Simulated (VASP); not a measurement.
System: FeBrF, a slab with vacuum.

```xyz
3
Lattice="3.2786 0.0000 0.0000 -1.6393 2.8393 0.0000 0.0000 0.0000 29.2595" Properties=species:S:1:pos:R:3 pbc="T T T"
Fe    0.0000    1.8929    9.0356
F     1.6393    0.9464   10.2791
Br    1.6393    0.9464    7.6853
```

Base run:

- Program: VASP 6.6.1
- Functional: r2SCAN
- Potentials or basis: VASP PAW PBE potentials, release 64 (Fe, F, Br)
- Cutoff: 520 eV
- k mesh: 12 × 12 × 1
- Occupations: gaussian, width 0.01 eV
- Spin: no spin polarisation

Its results: band gap on the k mesh 0.82 eV (least direct gap 0.90 eV); largest force 0.056 eV/Å.

Question: The run is repeated on the same cell with these changes: functional from r2SCAN to PBE. What comes out?

Answer: Band gap on the k mesh 0.22 eV (least direct gap 0.30 eV); largest force 0.511 eV/Å.

Caveats: the run has no spin polarisation; the PAW data sets were made with another functional, which shifts forces and pressure a little (at least some runs); semilocal functionals underestimate gaps, and a narrow one can read as zero (at least some runs).

A k mesh can miss the band edges.

Wall-clock times with 3 atoms in the input: PBE single point, 2.1 min; r2SCAN single point, 9.8 min. They ran on one MPI rank of Intel Xeon 8259CL. Launch command: `mpirun -np 1 vasp_std > vasp.out`. Each time covers all that its run computed. The hosts were shared with other jobs, which can slow a run.
